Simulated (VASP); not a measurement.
# TiTe2 in VASP: a series of runs

Runs on TiTe2. Level: PBE+D3(BJ). Tasks: single point.

Everything below comes from runs of VASP 6.6.1. Logs are shortened: lines on timing, memory, paths and dates and some standing lists are left out, and cuts for length are marked.

**1. The cell of the first run**

The cell holds a slab with vacuum, 6 atoms: a = 3.679 Å, b = 3.679 Å, c = 24.550 Å, α = 90.00°, β = 90.00°, γ = 120.00°.

**2. Single point, PBE+D3(BJ) (layers slid over each other)**

INCAR reads:

```
  ALGO = Normal
  DIPOL = 0.5 0.5 0.403
  EDIFF = 1E-7
  ENCUT = 520
  GGA = PE
  IDIPOL = 3
  ISIF = 2
  ISMEAR = 0
  IVDW = 12
  LASPH = True
  LCHARG = False
  LDIPOL = True
  LREAL = False
  LWAVE = False
  NBANDS = 33
  NELM = 100
  PREC = Accurate
  SIGMA = 0.1
```

KPOINTS reads:

```
k-points
0
Gamma
  9 9 1
```

POSCAR reads:

```
TiTe2
1.0
    3.6786896756      0.0000000000      0.0000000000
   -1.8393448378      3.1858387117      0.0000000000
    0.0000000000      0.0000000000     24.5502267604
Te Ti
4 2
Direct
    0.3333333333      0.6666666667      0.1832976959
    0.6666666667      0.3333333333      0.3268855094
    0.8333333333      1.0000000000      0.4788189329
    1.1666666667      0.6666666667      0.6224067464
    0.0000000000      0.0000000000      0.2550916027
    0.5000000000      0.3333333333      0.5506128396
```

Potentials or basis: VASP PAW PBE potentials, release 64 (Te, Ti_sv).

The run is started by

```sh
$ cat potpaw_PBE.64/Te/POTCAR potpaw_PBE.64/Ti_sv/POTCAR > POTCAR
$ mpirun -np 1 vasp_std > vasp.out
```

OUTCAR:

```text
EDIFF = 1E-7
   ENCUT = 520
   GGA = PE
   ISIF = 2
   ISMEAR = 0
   IVDW = 12
   LASPH = True
   LREAL = False
   NELM = 100
   PREC = Accurate
 IVDW          = 12

 ion  position               nearest neighbor table
   1  0.333  0.667  0.183-   5 2.76   5 2.76   5 2.76
   2  0.667  0.333  0.327-   5 2.76   5 2.76   5 2.76
   3  0.833  0.000  0.479-   6 2.76   6 2.76   6 2.76
   4  0.167  0.667  0.622-   6 2.76   6 2.76   6 2.76
   5  0.000  0.000  0.255-   2 2.76   2 2.76   2 2.76   1 2.76   1 2.76   1 2.76
   6  0.500  0.333  0.551-   3 2.76   3 2.76   3 2.76   4 2.76   4 2.76   4 2.76

  LATTYP: Found a hexagonal cell.
 ALAT       =     3.6786896756
 C/A-ratio  =     6.6736335286

  Lattice vectors:

 A1 = (   3.6786896756,   0.0000000000,   0.0000000000)
 A2 = (  -1.8393448378,   3.1858387117,   0.0000000000)
 A3 = (   0.0000000000,   0.0000000000,  24.5502267604)

Analysis of symmetry for initial positions (statically):
=====================================================================
 Subroutine PRICEL returns:
 Original cell was already a primitive cell.

 Routine SETGRP: Setting up the symmetry group for a
 hexagonal supercell.

 Subroutine GETGRP returns: Found  2 space group operations
 (whereof  1 operations were pure point group operations)
 out of a pool of 24 trial point group operations.

The static configuration has the point symmetry C_1 .
 The point group associated with its full space group is S_2 .

Analysis of symmetry for dynamics (positions and initial velocities):
=====================================================================
 Subroutine PRICEL returns:
 Original cell was already a primitive cell.

 Routine SETGRP: Setting up the symmetry group for a
 hexagonal supercell.

 Subroutine GETGRP returns: Found  2 space group operations
 (whereof  1 operations were pure point group operations)
 out of a pool of 24 trial point group operations.

The dynamic configuration has the point symmetry C_1 .
 The point group associated with its full space group is S_2 .

 Subroutine INISYM returns: Found  2 space group operations
 (whereof  1 operations are pure point group operations),
 and found     1 'primitive' translations

----------------------------------------------------------------------------------------

                                     Primitive cell

  volume of cell :     287.7216

  direct lattice vectors                    reciprocal lattice vectors
     3.678689676  0.000000000  0.000000000     0.271835922  0.156944543  0.000000000
    -1.839344838  3.185838712  0.000000000     0.000000000  0.313889086  0.000000000
     0.000000000  0.000000000 24.550226760     0.000000000  0.000000000  0.040732821

  length of vectors
     3.678689676  3.678689676 24.550226760     0.313889086  0.313889086  0.040732821

  position of ions in fractional coordinates (direct lattice)
     0.333333333  0.666666667  0.183297696
     0.666666667  0.333333333  0.326885509
     0.833333333  0.000000000  0.478818933
     0.166666667  0.666666667  0.622406746
     0.000000000  0.000000000  0.255091603
     0.500000000  0.333333333  0.550612840

  ion indices of the primitive-cell ions
   primitive index   ion index
                 1           1
                 2           2
                 3           3
                 4           4
                 5           5
                 6           6

----------------------------------------------------------------------------------------

 KPOINTS: k-points

Automatic generation of k-mesh.
 Grid dimensions read from file:
 generate k-points for:    9    9    1

 Generating k-lattice:

  Cartesian coordinates                     Fractional coordinates (reciprocal lattice)
     0.030203991  0.017438283  0.000000000     0.111111111  0.000000000  0.000000000
     0.000000000  0.034876565  0.000000000     0.000000000  0.111111111  0.000000000
     0.000000000  0.000000000  0.040732821     0.000000000  0.000000000  1.000000000

  Length of vectors
     0.034876565  0.034876565  0.040732821

  Shift w.r.t. Gamma in fractional coordinates (k-lattice)
     0.000000000  0.000000000  0.000000000

 Subroutine IBZKPT returns following result:
 ===========================================

 Found     41 irreducible k-points:

 Following reciprocal coordinates:
            Coordinates               Weight
  0.000000  0.000000  0.000000      1.000000
  0.111111  0.000000  0.000000      2.000000
  0.000000  0.111111  0.000000      2.000000
 -0.111111  0.111111  0.000000      2.000000
  0.222222  0.000000  0.000000      2.000000
  0.000000  0.222222  0.000000      2.000000
[... 16 lines left out ...]
  0.333333  0.111111  0.000000      2.000000
 -0.111111  0.444444  0.000000      2.000000
 [... further k-points ...]
   k-points           NKPTS =     41   k-points in BZ     NKDIM =     41   number of bands    NBANDS=     33
   number of dos      NEDOS =    301   number of ions     NIONS =      6
   total plane-waves  NPLWV = 150528
   dimension x,y,z NGX =    28 NGY =   28 NGZ =  192
   dimension x,y,z NGXF=    56 NGYF=   56 NGZF=  384
   ions per type =               4   2
   NGX,Y,Z   is equivalent  to a cutoff of  12.65, 12.65, 13.00 a.u.
   NGXF,Y,Z  is equivalent  to a cutoff of  25.31, 25.31, 26.00 a.u.
 SYSTEM =  unknown system
   PREC   = accura    normal or accurate (medium, high low for compatibility)
   ISTART =      0    job   : 0-new  1-cont  2-samecut
   ICHARG =      2    charge: 1-file 2-atom 10-const
   ISPIN  =      1    spin polarized calculation?
   LNONCOLLINEAR =      F non collinear calculations
   LSORBIT =      F    spin-orbit coupling
   LASPH  =      T    aspherical Exc in radial PAW
   ENCUT  =  520.0 eV  38.22 Ry    6.18 a.u.   6.84  6.84 45.65*2*pi/ulx,y,z
   NELM   =    100;   NELMIN=  2; NELMDL= -5     # of ELM steps
   EDIFF  = 0.1E-06   stopping-criterion for ELM
   LREAL  =      F    real-space projection
   EDIFFG = 0.1E-05   stopping-criterion for IOM
   NSW    =      0    number of steps for IOM
   IBRION =     -1    ionic relax: 0-MD 1-quasi-New 2-CG
   NFREE  =      0    steps in history (QN), initial steepest desc. (CG)
   ISIF   =      2    stress and relaxation
   ISYM   =      2    0-nonsym 1-usesym 2-fastsym
   POTIM  = 0.5000    time-step for ionic-motion
   TEBEG  =    0.0;   TEEND  =   0.0 temperature during run
   PSTRESS=    0.0 pullay stress
   NELECT =      48.0000    total number of electrons
   NUPDOWN=      -1.0000    fix difference up-down
   EMIN   =  10.00;   EMAX   =-10.00  energy-range for DOS
   EFERMI =   0.00;   METHOD = LEGACY
   ISMEAR =     0;   SIGMA  =   0.10  broadening in eV -4-tet -1-fermi 0-gaus
   EFERMI_NEDOS =   21; number of points for ismear=-14 and -15
   IALGO  =     38    algorithm
   IMIX   =      4    mixing-type and parameters
     AMIX     =   0.40;   BMIX     =  1.00
     AMIX_MAG =   1.60;   BMIX_MAG =  1.00
  volume/ion in A,a.u.               =      47.95       323.61
  Fermi-wavevector in a.u.,A,eV,Ry     =   0.901221  1.703060 11.050632  0.812199
  Thomas-Fermi vector in A             =   2.024275
   LORBIT       =      0    0 simple, 1 ext, 2 COOP (PROOUT), +10 PAW based schemes
   GGA     = PE    functional components
   LHFCALC =     F    Hartree Fock is set to
   AEXX    =    0.0000 exact exchange contribution
   IVDW    =    12    specifies the selected vdW correction
   LEPSILON=     F    determine dielectric tensor
   LRPA    =     F    only Hartree local field effects (RPA)
 non-spin polarized calculation
 Gauss-broadening in eV      SIGMA  =   0.10
  energy-cutoff  :      520.00
  volume of cell :      287.72
 maximum number of plane-waves:      7779
   NGX = 13   NGY = 13   NGZ = 91

 dipolmoment           0.000000      0.000000      0.000018 electrons x Angstroem

 number of electron      48.0000004 magnetization

 dipolmoment           0.000000      0.000000     -0.000003 electrons x Angstroem

 Free energy of the ion-electron system (eV)
  ---------------------------------------------------
  ext. energy  EPLUGINS =         0.00000000
  ---------------------------------------------------
  free energy    TOTEN  =       -32.36167098 eV

  energy without entropy =      -32.35215191  energy(sigma->0) =      -32.35691145

 E-fermi :   1.5986     XC(G=0):  -5.9761

 val. band max:        1.5824177904   @ k =   0.3333   0.0000   0.0000
 cond. band min:       1.6491240291   @ k =   0.3333   0.0000   0.0000
 fundamental gap:      0.0667062387
 Fermi energy:         1.5986220486

 k-point     1 :       0.0000    0.0000    0.0000
  band No.  band energies     occupation
      1     -55.7354      2.00000
      2     -55.7354      2.00000
      3     -31.9887      2.00000
      4     -31.9887      2.00000
      5     -31.9874      2.00000
      6     -31.9873      2.00000
[... 25 lines left out ...]
     32       5.1791      0.00000
     33       5.2015      0.00000

 k-point     2 :       0.1111    0.0000    0.0000
  band No.  band energies     occupation
      1     -55.7349      2.00000
      2     -55.7349      2.00000
      3     -31.9951      2.00000
      4     -31.9950      2.00000
      5     -31.9889      2.00000
      6     -31.9888      2.00000
[... 25 lines left out ...]
     32       4.5169      0.00000
     33       4.9666      0.00000
[... 754 lines left out ...]
     32       4.1925      0.00000
     33       4.6472      0.00000

 k-point    24 :      -0.1111    0.4444    0.0000
  band No.  band energies     occupation
      1     -55.7315      2.00000
      2     -55.7315      2.00000
      3     -32.0342      2.00000
      4     -32.0342      2.00000
      5     -32.0033      2.00000
      6     -32.0033      2.00000
[... 25 lines left out ...]
     32       4.1939      0.00000
     33       4.6349      0.00000

 [... further k-points ...]

------------------------ aborting loop because EDIFF is reached ----------------------------------------

 vacuum level on the upper side and lower side of the slab       (xc-potential included)        -0.083        -0.081

 Edisp (eV)   -2.46641

 E8    (eV) :    -1.1743

  FORCE on cell =-STRESS in cart. coord.  units (eV):
  Direction    XX          YY          ZZ          XY          YZ          ZX
  --------------------------------------------------------------------------------------
  -------------------------------------------------------------------------------------
  Total      -0.22607    -0.19298    -0.75407    -0.01061    -0.06152     0.08136
  in kB      -1.25885    -1.07462    -4.19903    -0.05908    -0.34260     0.45304
  external pressure =       -2.18 kB  Pullay stress =        0.00 kB

 VOLUME and BASIS-vectors are now :
 -----------------------------------------------------------------------------
  energy-cutoff  :      520.00
  volume of cell :      287.72
      direct lattice vectors                 reciprocal lattice vectors
     3.678689676  0.000000000  0.000000000     0.271835922  0.156944543  0.000000000
    -1.839344838  3.185838712  0.000000000     0.000000000  0.313889086  0.000000000
     0.000000000  0.000000000 24.550226760     0.000000000  0.000000000  0.040732821

 POSITION                                       TOTAL-FORCE (eV/Angst)
 -----------------------------------------------------------------------------------
     -0.00000      2.12389      4.50000        -0.002290      0.000163     -0.016595
      1.83934      1.06195      8.02511        -0.013958      0.010261      0.079273
      3.06557      0.00000     11.75511         0.013958     -0.010261     -0.079273
     -0.61311      2.12389     15.28023         0.002290     -0.000163      0.016595
      0.00000      0.00000      6.26256        -0.000527      0.002757      0.080559
      1.22623      1.06195     13.51767         0.000527     -0.002757     -0.080559
 -----------------------------------------------------------------------------------
    total drift:                                0.000008     -0.000014     -0.000135

  FREE ENERGIE OF THE ION-ELECTRON SYSTEM (eV)
  ---------------------------------------------------
  free  energy   TOTEN  =       -34.8280780397 eV

  energy  without entropy=      -34.8185589741  energy(sigma->0) =      -34.82331851

 vacuum level on the upper side and lower side of the slab         6.380         6.383
```

Run time: 18 min. Hardware: 1 thread of Intel Xeon Platinum 8375C at 2.90GHz (Ice Lake), shared host; peak memory 0.6 GiB.

Results:

* Free energy: -34.8281 eV
* Largest force: 0.081 eV/Å
* Band gap on the k mesh: zero (bands 24 and 25 overlap by 0.73 eV)
* Dispersion energy per atom: -0.411 eV

Forces in eV/Å, atoms in the order of the input:
```
Te  -0.002  0.000 -0.017
Te  -0.014  0.010  0.079
Te   0.014 -0.010 -0.079
Te   0.002  0.000  0.017
Ti  -0.001  0.003  0.081
Ti   0.001 -0.003 -0.081
```

Caveat: the cell differs from its parent crystal (layers slid over each other); spin-orbit coupling is left out, which moves the levels of the heavy elements.

**3. Single point, PBE+D3(BJ) (layers slid over each other)**

INCAR reads:

```
ALGO = Normal ; DIPOL = 0.5 0.5 0.403
EDIFF = 1E-6 ; ENCUT = 520
GGA = PE ; IDIPOL = 3
ISIF = 2 ; ISMEAR = 0
IVDW = 12 ; LASPH = T
LCHARG = F ; LDIPOL = T
LREAL = F ; LWAVE = F
NBANDS = 33 ; NELM = 80
PREC = Accurate ; SIGMA = 0.1
```

KPOINTS is that of step 2.

POSCAR reads:

```
TiTe2
1.0
    3.6786896756      0.0000000000      0.0000000000
   -1.8393448378      3.1858387117      0.0000000000
    0.0000000000      0.0000000000     24.5502267604
Te Ti
4 2
Direct
    0.3333333333      0.6666666667      0.1832976959
    0.6666666667      0.3333333333      0.3268855094
    1.1666666667      0.6666666667      0.4788189329
    1.5000000000      0.3333333333      0.6224067464
    0.0000000000      0.0000000000      0.2550916027
    0.8333333333      0.0000000000      0.5506128396
```

Potentials or basis: VASP PAW PBE potentials, release 64 (Te, Ti_sv).

The run is started by

```sh
$ cat potpaw_PBE.64/Te/POTCAR potpaw_PBE.64/Ti_sv/POTCAR > POTCAR
$ mpirun -np 1 vasp_std > vasp.out
```

Run time: 16 min. Hardware: 1 thread of Intel Xeon Platinum 8375C at 2.90GHz (Ice Lake), shared host; peak memory 0.57 GiB.

Results (log left out):

* Free energy: -34.8340 eV
* Largest force: 0.103 eV/Å
* Band gap on the k mesh: zero (bands 24 and 25 overlap by 0.72 eV)
* Dispersion energy per atom: -0.411 eV

Forces in eV/Å, atoms in the order of the input:
```
Te   0.001 -0.001 -0.021
Te  -0.019 -0.009  0.082
Te   0.019  0.009 -0.082
Te  -0.001  0.001  0.021
Ti  -0.007 -0.002  0.103
Ti   0.007  0.002 -0.103
```

Levels at points of the mesh, in eV from the Fermi level:
```csv
k point,band 20,band 21,band 22,band 23,band 24,band 25,band 26,band 27,band 28,band 29
"(0.00, 0.00, 0.00)",-1.06,0.40,0.54,0.54,0.54,0.54,0.71,1.38,1.41,1.42
```

Caveat: the cell differs from its parent crystal (layers slid over each other); spin-orbit coupling is left out, which moves the levels of the heavy elements.

The gap in the log of VASP goes by the Fermi energy; the results here count the filled bands.